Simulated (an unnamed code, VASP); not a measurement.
## Cd3HgTe4 in VASP and in the unnamed code

```xyz
8
Lattice="4.3778 0.0000 0.0000 0.0000 4.3778 0.0000 0.0000 0.0000 12.3822" Properties=species:S:1:pos:R:3 pbc="T T T"
Cd    0.0000    0.0000    9.2866
Cd    2.1889    2.1889    0.0000
Cd    0.0000    0.0000    3.0955
Hg    2.1889    2.1889    6.1911
Te    2.1889    0.0000   10.8344
Te    0.0000    2.1889    1.5478
Te    2.1889    0.0000    4.6433
Te    0.0000    2.1889    7.7389
```

Alike in both runs: task relaxation of cell and atoms; functional PBE; k mesh 4 × 4 × 2; occupations gaussian, width 0.1 eV; no spin polarisation.

|  | VASP | unnamed code |
| --- | --- | --- |
| version | VASP 6.6.1 | unnamed code |
| potentials or method | VASP PAW PBE potentials, release 64 (Cd, Hg, Te), cutoff 600 eV | scalar-relativistic, plane waves, PAW |
| valence electrons in the cell | 72 | 144 |

|  | VASP | unnamed code | unnamed code less VASP |
| --- | --- | --- | --- |
| gap on the k mesh at the Fermi level, each at its own relaxed structure (eV) | 0.17 | 0.17 | +0.002 |
| relaxed volume (Å³/atom) | 36.45 | 36.35 | -0.107 |
| relaxed length of the cell vector where the two differ most in proportion (Å) | 13.243 | 13.143 | -0.1002 |

VASP's potentials hold 72 valence electrons a cell and the unnamed code's 144, so a difference there can come from the potentials and not from the codes.

Neither program's run includes spin-orbit coupling. Noted on VASP's run: the volume moved by over 15 %.

Run times:

|  | VASP | unnamed code |
| --- | --- | --- |
| wall time | not given | 180 s |
| run on | 1 core | 1 thread |
| processor | Intel Xeon Platinum 8559C (Emerald Rapids) | Intel Xeon at 2.5 GHz (Skylake/Cascade Lake) |
| launch command | `mpirun -np 1 vasp_std > vasp.out` | `dft run input.yaml --threads 1 --pin off --max-ram 2560MiB --backend cpu --events-out ev --progress --plain --runs-dir out` |

Each run was timed once on a host shared with other jobs, which can slow it. The unnamed code's time covers its whole relaxation, of 5 steps. The unnamed code was a development build. These times show the scale of the cost.
